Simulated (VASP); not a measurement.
# MgS (Fm-3m) in VASP: notebook

The runs below take MgS through single point, with PBE.

Program: VASP 6.6.1. These are calculated values, not measurements. Logs are shortened: lines on timing, memory, paths and dates and some standing lists are left out, and cuts for length are marked.

### Step 1. The cell of the first run

Symmetry: Fm-3m, No. 225, cubic system. The conventional cell has a = 5.230 Å, b = 5.230 Å, c = 5.230 Å, α = 90.00°, β = 90.00°, γ = 90.00°. Mg (site symmetry m-3m) has 6 S at 2.61 Å within 3.4 Å. Within 3.4 Å of S (site symmetry m-3m) lie 6 Mg at 2.61 Å.

### Step 2. Single point, PBE

Input file INCAR:

```
SYSTEM = MgS
ALGO = Normal ; EDIFF = 1E-6
ENCUT = 600 ; GGA = PE
GGA_COMPAT = .FALSE. ; ISIF = 2
ISMEAR = 0 ; LASPH = .TRUE.
LCHARG = .FALSE. ; LREAL = .FALSE.
LWAVE = .FALSE. ; NBANDS = 16
NELM = 120 ; PREC = Accurate
SIGMA = 0.02
```

Input file KPOINTS:

```
k-points
0
G
  6 6 6
  0 0 0
```

Input file POSCAR:

```
MgS
1.0
    3.6978439122      0.0000000000      0.0000000000
    0.0000000000      3.6978439122      0.0000000000
    0.0000000000      0.0000000000      5.2295410552
Mg S
2 2
Direct
    0.0000000000      0.0000000000      0.0000000000
    0.5000000000      0.5000000000      0.5000000000
    0.5000000000      0.5000000000      0.0000000000
    0.0000000000      0.0000000000      0.5000000000
```

Potentials or basis: VASP PAW PBE potentials, release 64 (Mg, S).

Launch:

```
$ cat potpaw_PBE.64/Mg/POTCAR potpaw_PBE.64/S/POTCAR > POTCAR
$ mpirun -np 1 vasp_std > vasp.out
```

OUTCAR:

```text
SYSTEM = MgS
   EDIFF = 1E-6
   ENCUT = 600
   GGA = PE
   ISIF = 2
   ISMEAR = 0
   LASPH = .TRUE.
   LREAL = .FALSE.
   NELM = 120
   PREC = Accurate

 ion  position               nearest neighbor table
   1  0.000  0.000  0.000-   3 2.61   3 2.61   3 2.61   3 2.61   4 2.61   4 2.61
   2  0.500  0.500  0.500-   4 2.61   4 2.61   4 2.61   4 2.61   3 2.61   3 2.61
   3  0.500  0.500  0.000-   1 2.61   1 2.61   1 2.61   1 2.61   2 2.61   2 2.61
   4  0.000  0.000  0.500-   2 2.61   2 2.61   2 2.61   2 2.61   1 2.61   1 2.61

  LATTYP: Found a simple tetragonal cell.
 ALAT       =     3.6978439122
 C/A-ratio  =     1.4142135740

  Lattice vectors:

 A1 = (   3.6978439122,   0.0000000000,   0.0000000000)
 A2 = (   0.0000000000,   3.6978439122,   0.0000000000)
 A3 = (   0.0000000000,   0.0000000000,   5.2295410552)

Analysis of symmetry for initial positions (statically):
=====================================================================
 Subroutine PRICEL returns following result:

  LATTYP: Found a face centered cubic cell.
 ALAT       =     5.2295410337

  Lattice vectors:

 A1 = (  -1.8489219561,  -1.8489219561,  -2.6147705276)
 A2 = (   1.8489219561,  -1.8489219561,  -2.6147705276)
 A3 = (   0.0000000000,  -3.6978439122,   0.0000000000)

   2 primitive cells build up your supercell.

 Routine SETGRP: Setting up the symmetry group for a
 simple tetragonal supercell.

 Subroutine GETGRP returns: Found 16 space group operations
 (whereof 16 operations were pure point group operations)
 out of a pool of 16 trial point group operations.

The static configuration has the point symmetry D_4h.

Analysis of symmetry for dynamics (positions and initial velocities):
=====================================================================
 Subroutine PRICEL returns following result:

  LATTYP: Found a face centered cubic cell.
 ALAT       =     5.2295410337

  Lattice vectors:

 A1 = (  -1.8489219561,  -1.8489219561,  -2.6147705276)
 A2 = (   1.8489219561,  -1.8489219561,  -2.6147705276)
 A3 = (   0.0000000000,  -3.6978439122,   0.0000000000)

   2 primitive cells build up your supercell.

 Routine SETGRP: Setting up the symmetry group for a
 simple tetragonal supercell.

 Subroutine GETGRP returns: Found 16 space group operations
 (whereof 16 operations were pure point group operations)
 out of a pool of 16 trial point group operations.

The dynamic configuration has the point symmetry D_4h.

 Subroutine INISYM returns: Found 16 space group operations
 (whereof 16 operations are pure point group operations),
 and found     2 'primitive' translations

----------------------------------------------------------------------------------------

                                     Primitive cell

  volume of cell :      35.7545

  direct lattice vectors                    reciprocal lattice vectors
    -1.848921956 -1.848921956 -2.614770528    -0.270427856  0.000000000 -0.191221369
     1.848921956 -1.848921956 -2.614770528     0.270427856  0.000000000 -0.191221369
     0.000000000 -3.697843912  0.000000000     0.000000000 -0.270427856  0.191221369

  length of vectors
     3.697843927  3.697843927  3.697843912     0.331205128  0.331205128  0.331205128

  position of ions in fractional coordinates (direct lattice)
     0.000000000  0.000000000  0.000000000
     0.500000000  0.500000000  0.500000000

  ion indices of the primitive-cell ions
   primitive index   ion index
                 1           1
                 2           4

----------------------------------------------------------------------------------------

 KPOINTS: k-points

Automatic generation of k-mesh.
 Grid dimensions read from file:
 generate k-points for:    6    6    6

 Generating k-lattice:

  Cartesian coordinates                     Fractional coordinates (reciprocal lattice)
     0.045071309  0.000000000  0.000000000     0.166666667  0.000000000  0.000000000
     0.000000000  0.045071309  0.000000000     0.000000000  0.166666667  0.000000000
     0.000000000  0.000000000  0.031870228     0.000000000  0.000000000  0.166666667

  Length of vectors
     0.045071309  0.045071309  0.031870228

  Shift w.r.t. Gamma in fractional coordinates (k-lattice)
     0.000000000  0.000000000  0.000000000

 Subroutine IBZKPT returns following result:
 ===========================================

 Found     40 irreducible k-points:

 Following reciprocal coordinates:
            Coordinates               Weight
  0.000000  0.000000  0.000000      1.000000
  0.166667  0.000000  0.000000      4.000000
  0.333333  0.000000  0.000000      4.000000
  0.500000  0.000000  0.000000      2.000000
  0.166667  0.166667  0.000000      4.000000
  0.333333  0.166667  0.000000      8.000000
[... 16 lines left out ...]
  0.333333  0.000000  0.333333      8.000000
  0.500000  0.000000  0.333333      4.000000
 [... further k-points ...]
   k-points           NKPTS =     40   k-points in BZ     NKDIM =     40   number of bands    NBANDS=     16
   number of dos      NEDOS =    301   number of ions     NIONS =      4
   total plane-waves  NPLWV =  37800
   dimension x,y,z NGX =    30 NGY =   30 NGZ =   42
   dimension x,y,z NGXF=    60 NGYF=   60 NGZF=   84
   ions per type =               2   2
   NGX,Y,Z   is equivalent  to a cutoff of  13.49, 13.49, 13.35 a.u.
   NGXF,Y,Z  is equivalent  to a cutoff of  26.97, 26.97, 26.70 a.u.
 SYSTEM =  MgS
   PREC   = accura    normal or accurate (medium, high low for compatibility)
   ISTART =      0    job   : 0-new  1-cont  2-samecut
   ICHARG =      2    charge: 1-file 2-atom 10-const
   ISPIN  =      1    spin polarized calculation?
   LNONCOLLINEAR =      F non collinear calculations
   LSORBIT =      F    spin-orbit coupling
   LASPH  =      T    aspherical Exc in radial PAW
   ENCUT  =  600.0 eV  44.10 Ry    6.64 a.u.   7.39  7.39 10.44*2*pi/ulx,y,z
   NELM   =    120;   NELMIN=  2; NELMDL= -5     # of ELM steps
   EDIFF  = 0.1E-05   stopping-criterion for ELM
   LREAL  =      F    real-space projection
   EDIFFG = 0.1E-04   stopping-criterion for IOM
   NSW    =      0    number of steps for IOM
   IBRION =     -1    ionic relax: 0-MD 1-quasi-New 2-CG
   NFREE  =      0    steps in history (QN), initial steepest desc. (CG)
   ISIF   =      2    stress and relaxation
   ISYM   =      2    0-nonsym 1-usesym 2-fastsym
   POTIM  = 0.5000    time-step for ionic-motion
   TEBEG  =    0.0;   TEEND  =   0.0 temperature during run
   PSTRESS=    0.0 pullay stress
   NELECT =      16.0000    total number of electrons
   NUPDOWN=      -1.0000    fix difference up-down
   EMIN   =  10.00;   EMAX   =-10.00  energy-range for DOS
   EFERMI =   0.00;   METHOD = LEGACY
   ISMEAR =     0;   SIGMA  =   0.02  broadening in eV -4-tet -1-fermi 0-gaus
   EFERMI_NEDOS =   21; number of points for ismear=-14 and -15
   IALGO  =     38    algorithm
   IMIX   =      4    mixing-type and parameters
     AMIX     =   0.40;   BMIX     =  1.00
     AMIX_MAG =   1.60;   BMIX_MAG =  1.00
  volume/ion in A,a.u.               =      17.88       120.64
  Fermi-wavevector in a.u.,A,eV,Ry     =   0.993866  1.878135 13.439427  0.987770
  Thomas-Fermi vector in A             =   2.125778
   LORBIT       =      0    0 simple, 1 ext, 2 COOP (PROOUT), +10 PAW based schemes
   GGA     = PE    functional components
   LHFCALC =     F    Hartree Fock is set to
   AEXX    =    0.0000 exact exchange contribution
   IVDW    =     0    specifies the selected vdW correction
   LEPSILON=     F    determine dielectric tensor
   LRPA    =     F    only Hartree local field effects (RPA)
 non-spin polarized calculation
 Gauss-broadening in eV      SIGMA  =   0.02
  energy-cutoff  :      600.00
  volume of cell :       71.51
 maximum number of plane-waves:      2429
 NGX is ok and might be reduce to    30

 number of electron      16.0000002 magnetization

 Free energy of the ion-electron system (eV)
  ---------------------------------------------------
  ext. energy  EPLUGINS =         0.00000000
  ---------------------------------------------------
  free energy    TOTEN  =       -17.00515237 eV

  energy without entropy =      -17.00515237  energy(sigma->0) =      -17.00515237

 E-fermi :   3.7123     XC(G=0):  -9.6260

 val. band max:        3.5922018691   @ k =   0.0000   0.0000   0.0000
 cond. band min:       6.3340761856   @ k =   0.5000   0.5000   0.0000
 fundamental gap:      2.7418743164
 Fermi energy:         3.7122911547

 k-point     1 :       0.0000    0.0000    0.0000
  band No.  band energies     occupation
      1      -8.9896      2.00000
      2      -7.3629      2.00000
      3      -0.5223      2.00000
      4       1.9435      2.00000
      5       1.9435      2.00000
      6       3.5920      2.00000
[... 8 lines left out ...]
     15      13.9238      0.00000
     16      13.9238      0.00000

 k-point     2 :       0.1667    0.0000    0.0000
  band No.  band energies     occupation
      1      -8.8155      2.00000
      2      -7.3506      2.00000
      3      -0.3010      2.00000
      4       1.0732      2.00000
      5       2.0889      2.00000
      6       2.4996      2.00000
[... 8 lines left out ...]
     15      12.7066      0.00000
     16      13.7069      0.00000

 k-point     3 :       0.3333    0.0000    0.0000
  band No.  band energies     occupation
      1      -8.3515      2.00000
      2      -7.4297      2.00000
      3       0.0288      2.00000
      4       0.3396      2.00000
      5       0.9148      2.00000
      6       2.4117      2.00000
[... 8 lines left out ...]
     15      12.4445      0.00000
     16      12.7125      0.00000
[... 362 lines left out ...]
 k-point    23 :       0.3333    0.0000    0.3333
  band No.  band energies     occupation
      1      -8.1143      2.00000
      2      -7.6465      2.00000
      3      -0.7533      2.00000
      4      -0.1903      2.00000
      5       2.0416      2.00000
      6       2.6959      2.00000
[... 8 lines left out ...]
     15      12.7989      0.00000
     16      12.9439      0.00000

 k-point    24 :       0.5000    0.0000    0.3333
  band No.  band energies     occupation
      1      -7.7404      2.00000
      2      -7.7404      2.00000
      3      -0.9652      2.00000
      4      -0.9652      2.00000
      5       2.6502      2.00000
      6       2.6502      2.00000
[... 8 lines left out ...]
     15      13.6747      0.00000
     16      13.6747      0.00000

 [... further k-points ...]

------------------------ aborting loop because EDIFF is reached ----------------------------------------

  FORCE on cell =-STRESS in cart. coord.  units (eV):
  Direction    XX          YY          ZZ          XY          YZ          ZX
  --------------------------------------------------------------------------------------
  -------------------------------------------------------------------------------------
  Total       -0.1081881     -0.1081881     -0.1258322      0.0000000      0.0000000      0.0000000
  in kB       -2.4239818     -2.4239818     -2.8193026      0.0000000      0.0000000      0.0000000
  external PRESSURE =      -2.5557554 kB  Pullay stress =       0.0000000 kB

 VOLUME and BASIS-vectors are now :
 -----------------------------------------------------------------------------
  energy-cutoff  :      600.00
  volume of cell :       71.51
      direct lattice vectors                 reciprocal lattice vectors
     3.697843912  0.000000000  0.000000000     0.270427856  0.000000000  0.000000000
     0.000000000  3.697843912  0.000000000     0.000000000  0.270427856  0.000000000
     0.000000000  0.000000000  5.229541055     0.000000000  0.000000000  0.191221369

 POSITION                                       TOTAL-FORCE (eV/Angst)
 -----------------------------------------------------------------------------------
      0.00000      0.00000      0.00000         0.000000      0.000000     -0.000000
      1.84892      1.84892      2.61477        -0.000000     -0.000000     -0.000000
      1.84892      1.84892      0.00000        -0.000000     -0.000000      0.000000
      0.00000      0.00000      2.61477         0.000000      0.000000     -0.000000
 -----------------------------------------------------------------------------------
    total drift:                                0.000000      0.000000      0.000000

  FREE ENERGIE OF THE ION-ELECTRON SYSTEM (eV)
  ---------------------------------------------------
  free  energy   TOTEN  =       -17.0051523745 eV

  energy  without entropy=      -17.0051523745  energy(sigma->0) =      -17.00515237
```

Run time: 38 s. Hardware: 1 thread of Intel Xeon 8481C, shared host; peak memory 0.21 GiB.

Results:

- Free energy: -17.0052 eV
- Pressure: -0.3 GPa
- Band gap on the k mesh: 2.74 eV

A k mesh can miss the band edges.

### Step 3. Single point, PBE

Input file INCAR:

```
SYSTEM = MgS
PREC = Accurate
ENCUT = 600
EDIFF = 1E-6
ISMEAR = 0
SIGMA = 0.1
LREAL = .False.
LASPH = .True.
NELM = 120
ALGO = Normal
ISIF = 2
LWAVE = .False.
LCHARG = .False.
GGA = PE
NBANDS = 16
GGA_COMPAT = .False.
```

Input file KPOINTS:

```
regular mesh
0
Gamma
  6 6 4
  0 0 0
```

POSCAR is that of step 2.

Potentials or basis: VASP PAW PBE potentials, release 64 (Mg, S).

Launch:

```
$ cat potpaw_PBE.64/Mg/POTCAR potpaw_PBE.64/S/POTCAR > POTCAR
$ mpirun -np 1 vasp_std > vasp.out
```

Run time: 29 s. Hardware: 1 thread of Intel Xeon 8481C, shared host; peak memory 0.2 GiB.

Results (log left out):

| Item | Value |
| --- | --- |
| Free energy | -17.0051 eV |
| Pressure | -0.3 GPa |
| Band gap on the k mesh | 2.74 eV |

Levels at points of the mesh, in eV from the valence-band top:
```csv
k point,band 6,band 7,band 8,band 9,band 10,band 11
"(0.00, 0.00, 0.00)",0.00,0.00,0.00,2.74,3.59,4.44
"(0.50, 0.00, 0.00)",-2.28,-0.61,-0.61,5.66,5.66,7.47
"(0.50, 0.50, 0.00)",-1.65,-1.65,-1.65,2.74,2.74,4.44
"(0.00, 0.00, 0.50)",-0.95,-0.95,-0.95,4.94,4.94,5.66
"(0.50, 0.00, 0.50)",-0.57,-0.57,-0.57,4.53,4.53,6.89
"(0.50, 0.50, 0.50)",-3.16,-2.32,-2.32,5.19,5.19,7.93
```

A k mesh can miss the band edges.

### Step 4. Single point, PBE

Input file INCAR:

```
PREC = Accurate
ENCUT = 600
EDIFF = 1E-6
ISMEAR = 0
SIGMA = 0.02
LREAL = False
LASPH = True
NELM = 120
ALGO = Normal
ISIF = 2
LWAVE = False
LCHARG = False
GGA = PE
NBANDS = 16
GGA_COMPAT = False
```

Input file KPOINTS:

```
Automatic mesh
0
Gamma
  6 6 6
```

POSCAR is that of step 3.

Launch:

```
$ cat potpaw_PBE.64/Mg/POTCAR potpaw_PBE.64/S/POTCAR > POTCAR
$ mpirun -np 1 vasp_std > vasp.out
```

Wall time 20 s (1 thread of Intel Xeon 6975P-C (Granite Rapids), shared host); peak memory 0.21 GiB.

Results (log left out):

```
Free energy            : -17.0052 eV
Pressure               : -0.3 GPa
Band gap on the k mesh : 2.74 eV
```

Levels at points of the mesh, in eV from the valence-band top:
| k point | band 4 | band 5 | band 6 | band 7 | band 8 | band 9 | band 10 | band 11 | band 12 | band 13 |
| --- | --- | --- | --- | --- | --- | --- | --- | --- | --- | --- |
| (0.00, 0.00, 0.00) | -1.65 | -1.65 | 0.00 | 0.00 | 0.00 | 2.74 | 3.59 | 4.44 | 7.96 | 7.96 |
| (0.50, 0.00, 0.00) | -3.64 | -2.28 | -2.28 | -0.61 | -0.61 | 5.66 | 5.66 | 7.47 | 7.47 | 7.86 |
| (0.50, 0.50, 0.00) | -4.11 | -1.65 | -1.65 | -1.65 | -1.65 | 2.74 | 2.74 | 4.44 | 4.44 | 11.86 |
| (0.00, 0.00, 0.50) | -2.52 | -0.95 | -0.95 | -0.95 | -0.95 | 4.94 | 4.94 | 5.66 | 5.66 | 8.12 |
| (0.50, 0.00, 0.50) | -4.75 | -0.57 | -0.57 | -0.57 | -0.57 | 4.53 | 4.53 | 6.89 | 6.89 | 6.89 |
| (0.50, 0.50, 0.50) | -3.16 | -3.16 | -3.16 | -2.32 | -2.32 | 5.19 | 5.19 | 7.93 | 7.93 | 7.93 |

A k mesh can miss the band edges.
